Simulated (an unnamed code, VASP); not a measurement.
# SnSO in VASP and in the unnamed code

```xyz
3
Lattice="3.2902 0.0000 0.0000 -1.6451 2.8494 0.0000 0.0000 0.0000 29.1108" Properties=species:S:1:pos:R:3 pbc="T T T"
Sn    0.0000    0.0000    9.1968
O     0.0000    1.8996   10.1783
S     1.6451    0.9498    7.6249
```

Change from the starting cell: hydrostatic strain -4.0%.

Alike in both runs: task single point; functional PBE; k mesh 12 × 12 × 1; occupations fermi-dirac, width 0.02 eV; no spin polarisation.

|  | VASP | unnamed code |
| --- | --- | --- |
| version | VASP 6.6.1 | unnamed code |
| potentials or method | VASP PAW PBE potentials, release 64 (Sn_d, O, S) | plane waves, PAW |
| plane-wave cutoff (eV) | 520 | 420 |
| valence electrons in the cell | 26 | 26 |

```csv
,VASP,unnamed code,unnamed code less VASP
rms of the force components (eV/Å),0.227,0.214,-0.0132
```

Atom by atom the forces differ by 0.037 eV/Å (rms over components). With one functional, cell and mesh, what is left measures potentials, basis and numerics.

Run times:

|  | VASP | unnamed code |
| --- | --- | --- |
| wall time | not given | 3.4 s |
| run on | 1 core | 4 threads |
| processor | Intel Xeon 6975P-C (Granite Rapids) | Arm Neoverse V2 |
| launch command | `mpirun -np 1 vasp_std > vasp.out` | `dft run input.yaml --threads 4 --pin off --max-ram 5529MiB --backend cpu --events-out ev --progress --plain --runs-dir out` |

Each run was timed once on a host shared with other jobs, which can slow it. A run may also have computed things that aren't shown. The unnamed code was a development build.
